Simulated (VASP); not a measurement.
## Eu: single point with revPBE

Crystal: Eu.

```
Eu
1.0
    -2.24548    2.24548    2.24548
     2.24548   -2.24548    2.24548
     2.24548    2.24548   -2.24548
Eu
1
Cartesian
  0.0000 0.0000 0.0000
```

| Property | Result |
| --- | --- |
| Program | VASP 6.6.1 |
| Task | single point |
| Functional | revPBE |
| Potentials or basis | VASP PAW PBE potentials, release 64 (Eu) |
| Cutoff | 600 eV |
| k mesh | 5 × 5 × 5 |
| Occupations | fermi-dirac, width 0.1 eV |
| Spin | collinear spin, ferromagnetic start |
| Starting moments | [7.079] μB |
| Dipole correction | no |
| Further INCAR settings | ALGO = Normal; EDIFF = 1e-06; NBANDS = 18 |

The pressure is -0.3 GPa, the net moment is 7.27 μB per cell and the site moments are Eu +6.66 μB. The valence electrons inside the program's atomic spheres are Eu 14.73.

Levels at points of the mesh, in eV from the Fermi level:
Spin up:
```tsv
k point	band 10	band 11	band 12	band 13	band 14	band 15
(0.00, 0.00, 0.00)	-0.47	-0.47	-0.43	1.79	1.79	1.79
```
Spin down:
```tsv
k point	band 1	band 2	band 3	band 4	band 5	band 6	band 7	band 8	band 9	band 10
(0.00, 0.00, 0.00)	-38.61	-18.05	-18.05	-18.05	-3.53	2.74	2.74	2.74	3.97	3.97
```

It took 29 s on 1 thread of Intel Xeon 8481C, on a shared host, peak memory 0.21 GiB.

Caveat: the k points lie up to 0.40 Å⁻¹ apart; the PAW data sets were made with another functional, which shifts forces and pressure a little; spin-orbit coupling is left out, which moves the levels of the heavy elements; semilocal functionals describe open f shells poorly, which spoils levels, moments and volumes. The state reached can hang on the start; a lower one may exist.
